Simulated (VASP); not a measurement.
Here is a VASP 6.6.1 calculation.

Contents of INCAR:

```
SYSTEM = Zn5CdS6
  PREC = Accurate
  ENCUT = 600
  EDIFF = 1E-6
  ISMEAR = 0
  SIGMA = 0.1
  LREAL = .FALSE.
  LASPH = .TRUE.
  NELM = 60
  ALGO = Normal
  ISIF = 3
  LWAVE = .FALSE.
  LCHARG = .FALSE.
  GGA = PE
  IBRION = 2
  NSW = 90
  EDIFFG = -0.04
```

File KPOINTS:

```
regular mesh
0
G
  6 6 1
  0 0 0
```

POSCAR

```
Zn5CdS6
1.0
    3.8406698400      0.0000000000      0.0000000000
   -1.9203349200      3.3261176500      0.0000000000
    0.0000000000      0.0000000000     18.7045247200
Zn Cd S
5 1 6
Direct
    0.3333333300      0.6666666700      0.0000000000
    0.3333333300      0.6666666700      0.6666666700
    0.6666666700      0.3333333300      0.1666666700
    0.6666666700      0.3333333300      0.5000000000
    0.6666666700      0.3333333300      0.8333333300
    0.3333333300      0.6666666700      0.3333333300
    0.3333333300      0.6666666700      0.1250000000
    0.3333333300      0.6666666700      0.4583333300
    0.3333333300      0.6666666700      0.7916666700
    0.6666666700      0.3333333300      0.2916666700
    0.6666666700      0.3333333300      0.6250000000
    0.6666666700      0.3333333300      0.9583333300
```

Potentials or basis: VASP PAW PBE potentials, release 64 (Zn, Cd, S).

The run is started by

```console
$ cat potpaw_PBE.64/Zn/POTCAR potpaw_PBE.64/Cd/POTCAR potpaw_PBE.64/S/POTCAR > POTCAR
$ mpirun -np 1 vasp_std > vasp.out
```

(1) What does it give for the space group after relaxing (to 0.1 Å)?

(2) Estimate the relaxed volume.

Results:

(1) P3m1 (No. 156).

(2) 21.18 Å³/atom.

Timing: the PBE cell relaxation behind this (12 atoms in its input) took 26 min of wall time on one MPI rank of Intel Xeon Platinum 8375C (Ice Lake). The host was shared, so the time is rough.
